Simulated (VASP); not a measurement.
# SiMo5 (Cmmm) in VASP: a series of runs

SiMo5 is run at these levels: PBE; tasks: single point, relaxation of cell and atoms.

Everything below comes from runs of VASP 6.6.1. Logs are shortened: lines on timing, memory, paths and dates and some standing lists are left out, and cuts for length are marked.

**1. The cell of the first run**

The structure is orthorhombic, space group Cmmm (No. 65). Conventional cell: a = 3.186 Å, b = 4.464 Å, c = 12.916 Å, α = 90.00°, β = 90.00°, γ = 90.00°. Within 3.4 Å of Si (site symmetry mmm) lie 8 Mo at 2.55 to 2.99 Å and 6 Si at 2.74 to 3.19 Å. Within 3.6 Å of Mo (site symmetry mm2) lie 14 Mo at 2.74 to 3.19 Å. Mo (site symmetry mm2) has 4 Si at 2.55 to 2.99 Å and 10 Mo at 2.74 to 3.19 Å within 3.4 Å. Within 3.6 Å of Mo (site symmetry mmm) lie 14 Mo at 2.74 to 3.19 Å.

**2. Single point, PBE**

Input file INCAR:

```
SYSTEM = SiMo5
PREC     = Accurate       ! precision mode
ENCUT    = 520            ! plane-wave cutoff, eV
EDIFF    = 1E-7           ! SCF threshold, eV
ISMEAR   = 0              ! smearing method
SIGMA    = 0.2            ! smearing width, eV
LREAL    = .False.        ! projectors in reciprocal space
LASPH    = .True.         ! aspherical terms in the spheres
NELM     = 60             ! most SCF steps
ALGO     = Fast           ! electronic algorithm
ISIF     = 2              ! what is computed and relaxed
LWAVE    = .False.        ! write WAVECAR
LCHARG   = .False.        ! write CHGCAR
GGA      = PE             ! functional
NBANDS   = 46             ! bands
```

Input file KPOINTS:

```
regular mesh
0
Gamma
  6 6 2
  0 0 0
```

Input file POSCAR:

```
SiMo5
1.0
    1.5928239272     -2.2318258887      0.0000000000
    1.5928239272      2.2318258887      0.0000000000
    0.0000000000      0.0000000000     12.9164980618
Si Mo
1 5
Direct
    0.0000000000      0.0000000000      0.0000000000
    0.0000000000      0.0000000000      0.6727537700
    0.5000000000      0.5000000000      0.8454013444
    0.5000000000      0.5000000000      0.5000000000
    0.5000000000      0.5000000000      0.1545986556
    0.0000000000      0.0000000000      0.3272462300
```

Potentials or basis: VASP PAW PBE potentials, release 64 (Si, Mo_sv).

The run is started by

```bash
> cat potpaw_PBE.64/Si/POTCAR potpaw_PBE.64/Mo_sv/POTCAR > POTCAR
> mpirun -np 1 vasp_std > vasp.out
```

OUTCAR:

```text
SYSTEM = SiMo5
   PREC = Accurate
   ENCUT = 520
   EDIFF = 1E-7
   ISMEAR = 0
   LREAL = .False.
   LASPH = .True.
   NELM = 60
   ISIF = 2
   GGA = PE

 ion  position               nearest neighbor table
   1  0.000  0.000  0.000-   3 2.55   5 2.55   3 2.55   5 2.55   3 2.99   5 2.99   3 2.99   5 2.99

   2  0.000  0.000  0.673-   3 2.74   3 2.74   4 2.74   4 2.74   3 3.15   3 3.15   4 3.16   4 3.16

   3  0.500  0.500  0.845-   1 2.55   1 2.55   2 2.74   2 2.74   1 2.99   1 2.99   2 3.15   2 3.15

   4  0.500  0.500  0.500-   2 2.74   6 2.74   2 2.74   6 2.74   2 3.16   6 3.16   2 3.16   6 3.16

   5  0.500  0.500  0.155-   1 2.55   1 2.55   6 2.74   6 2.74   1 2.99   1 2.99   6 3.15   6 3.15

   6  0.000  0.000  0.327-   5 2.74   5 2.74   4 2.74   4 2.74   5 3.15   5 3.15   4 3.16   4 3.16

  LATTYP: Found a base centered orthorhombic cell.
 ALAT       =     3.1856478544
 B/A-ratio  =     1.4011755164
 C/A-ratio  =     4.0545906679

  Lattice vectors:

 A1 = (   1.5928239272,  -2.2318258887,   0.0000000000)
 A2 = (   1.5928239272,   2.2318258887,   0.0000000000)
 A3 = (   0.0000000000,   0.0000000000,  12.9164980618)

Analysis of symmetry for initial positions (statically):
=====================================================================
 Subroutine PRICEL returns:
 Original cell was already a primitive cell.

 Routine SETGRP: Setting up the symmetry group for a
 base centered orthorhombic supercell.

 Subroutine GETGRP returns: Found  8 space group operations
 (whereof  8 operations were pure point group operations)
 out of a pool of  8 trial point group operations.

The static configuration has the point symmetry D_2h.

Analysis of symmetry for dynamics (positions and initial velocities):
=====================================================================
 Subroutine PRICEL returns:
 Original cell was already a primitive cell.

 Routine SETGRP: Setting up the symmetry group for a
 base centered orthorhombic supercell.

 Subroutine GETGRP returns: Found  8 space group operations
 (whereof  8 operations were pure point group operations)
 out of a pool of  8 trial point group operations.

The dynamic configuration has the point symmetry D_2h.

 Subroutine INISYM returns: Found  8 space group operations
 (whereof  8 operations are pure point group operations),
 and found     1 'primitive' translations

[... 100 lines left out ...]
   ENCUT  =  520.0 eV  38.22 Ry    6.18 a.u.   5.10  5.10 24.02*2*pi/ulx,y,z
   NELM   =     60;   NELMIN=  2; NELMDL= -5     # of ELM steps
   EDIFF  = 0.1E-06   stopping-criterion for ELM
   LREAL  =      F    real-space projection
   EDIFFG = 0.1E-05   stopping-criterion for IOM
   NSW    =      0    number of steps for IOM
   IBRION =     -1    ionic relax: 0-MD 1-quasi-New 2-CG
   NFREE  =      0    steps in history (QN), initial steepest desc. (CG)
   ISIF   =      2    stress and relaxation
   ISYM   =      2    0-nonsym 1-usesym 2-fastsym
   POTIM  = 0.5000    time-step for ionic-motion
   TEBEG  =    0.0;   TEEND  =   0.0 temperature during run
   PSTRESS=    0.0 pullay stress
   NELECT =      74.0000    total number of electrons
   NUPDOWN=      -1.0000    fix difference up-down
   EMIN   =  10.00;   EMAX   =-10.00  energy-range for DOS
   EFERMI =   0.00;   METHOD = LEGACY
   ISMEAR =     0;   SIGMA  =   0.20  broadening in eV -4-tet -1-fermi 0-gaus
   EFERMI_NEDOS =   21; number of points for ismear=-14 and -15
   IALGO  =     68    algorithm
   IMIX   =      4    mixing-type and parameters
     AMIX     =   0.40;   BMIX     =  1.00
     AMIX_MAG =   1.60;   BMIX_MAG =  1.00
  volume/ion in A,a.u.               =      15.31       103.29
  Fermi-wavevector in a.u.,A,eV,Ry     =   1.523413  2.878834 31.576245  2.320789
  Thomas-Fermi vector in A             =   2.631860
   LORBIT       =      0    0 simple, 1 ext, 2 COOP (PROOUT), +10 PAW based schemes
   GGA     = PE    functional components
   LHFCALC =     F    Hartree Fock is set to
   AEXX    =    0.0000 exact exchange contribution
   IVDW    =     0    specifies the selected vdW correction
   LEPSILON=     F    determine dielectric tensor
   LRPA    =     F    only Hartree local field effects (RPA)
 non-spin polarized calculation
 RMM-DIIS sequential band-by-band and
 Gauss-broadening in eV      SIGMA  =   0.20
  energy-cutoff  :      520.00
  volume of cell :       91.83
 maximum number of plane-waves:      2498
   NGX = 11   NGY = 11   NGZ = 49

 number of electron      73.9999991 magnetization

 Free energy of the ion-electron system (eV)
  ---------------------------------------------------
  ext. energy  EPLUGINS =         0.00000000
  ---------------------------------------------------
  free energy    TOTEN  =       -60.35638606 eV

  energy without entropy =      -60.28293352  energy(sigma->0) =      -60.31965979

 E-fermi :  12.3206     XC(G=0): -13.0919

 val. band max:       12.3128369176   @ k =   0.5000   0.1667   0.0000
 cond. band min:      12.3530180384   @ k =  -0.3333   0.3333   0.5000
 fundamental gap:      0.0401811207
 Fermi energy:        12.3206340904

 k-point     1 :       0.0000    0.0000    0.0000
  band No.  band energies     occupation
      1     -48.9104      2.00000
      2     -48.8676      2.00000
      3     -48.8036      2.00000
      4     -48.7420      2.00000
      5     -48.6928      2.00000
      6     -23.4808      2.00000
[... 1165 lines left out ...]
     45      15.2038      0.00000
     46      15.5290      0.00000

 [... further k-points ...]
[... 5 lines left out ...]
  --------------------------------------------------------------------------------------
  -------------------------------------------------------------------------------------
  Total        0.1261999      0.2864665      0.0816321     -0.0000000      0.0000000      0.0000000
  in kB        2.2017440      4.9978309      1.4241923     -0.0000000      0.0000000      0.0000000
  external PRESSURE =       2.8745891 kB  Pullay stress =       0.0000000 kB

 VOLUME and BASIS-vectors are now :
 -----------------------------------------------------------------------------
  energy-cutoff  :      520.00
  volume of cell :       91.83
      direct lattice vectors                 reciprocal lattice vectors
     1.592823927 -2.231825889  0.000000000     0.313907891 -0.224031813  0.000000000
     1.592823927  2.231825889  0.000000000     0.313907891  0.224031813  0.000000000
     0.000000000  0.000000000 12.916498062     0.000000000  0.000000000  0.077420365

 POSITION                                       TOTAL-FORCE (eV/Angst)
 -----------------------------------------------------------------------------------
      0.00000      0.00000      0.00000         0.000000     -0.000000     -0.000000
      0.00000      0.00000      8.68962         0.000000     -0.000000     -0.009173
      1.59282      0.00000     10.91962        -0.000000     -0.000000      0.022263
      1.59282      0.00000      6.45825         0.000000      0.000000     -0.000000
      1.59282      0.00000      1.99687         0.000000     -0.000000     -0.022263
      0.00000      0.00000      4.22688        -0.000000     -0.000000      0.009173
 -----------------------------------------------------------------------------------
    total drift:                               -0.000000     -0.000000      0.000000

  FREE ENERGIE OF THE ION-ELECTRON SYSTEM (eV)
  ---------------------------------------------------
  free  energy   TOTEN  =       -60.3563860626 eV

  energy  without entropy=      -60.2829335200  energy(sigma->0) =      -60.31965979
```

OSZICAR:

```text
N       E                     dE             d eps       ncg     rms          rms(c)
DAV:   1     0.908534861033E+03    0.90853E+03   -0.45846E+04  2400   0.166E+03
DAV:   2    -0.266463460541E+02   -0.93518E+03   -0.91298E+03  2578   0.523E+02
DAV:   3    -0.630794141385E+02   -0.36433E+02   -0.35434E+02  3202   0.934E+01
[... 11 lines left out ...]
RMM:  15    -0.603563857370E+02   -0.78298E-05   -0.87031E-05  3420   0.256E-02    0.820E-03
RMM:  16    -0.603563855057E+02    0.23133E-06   -0.12025E-05  3098   0.104E-02    0.409E-03
RMM:  17    -0.603563856475E+02   -0.14181E-06   -0.46510E-06  2723   0.565E-03    0.838E-04
RMM:  18    -0.603563860647E+02   -0.41720E-06   -0.14839E-06  2343   0.284E-03    0.832E-04
RMM:  19    -0.603563860626E+02    0.20500E-08   -0.43641E-07  2039   0.153E-03
   1 F= -.60356386E+02 E0= -.60319660E+02  d E =-.734525E-01
```

It took 68 s on 1 thread of Intel Xeon 6975P-C (Granite Rapids), shared host; peak memory 0.23 GiB.

Results:

- Free energy: -60.3564 eV
- Pressure: 0.3 GPa
- Largest force: 0.022 eV/Å
- Band gap on the k mesh: zero (bands 37 and 38 overlap by 1.94 eV)

Forces in eV/Å, atoms in the order of the input:
```
Si   0.000  0.000  0.000
Mo   0.000  0.000 -0.009
Mo   0.000  0.000  0.022
Mo   0.000  0.000  0.000
Mo   0.000  0.000 -0.022
Mo   0.000  0.000  0.009
```

Caveat: the k points lie up to 0.40 Å⁻¹ apart, too coarse for converged energies and pressures of a metal.

(Continued in part 2 of 2.)

The gap in the log of VASP goes by the Fermi energy; the results here count the filled bands.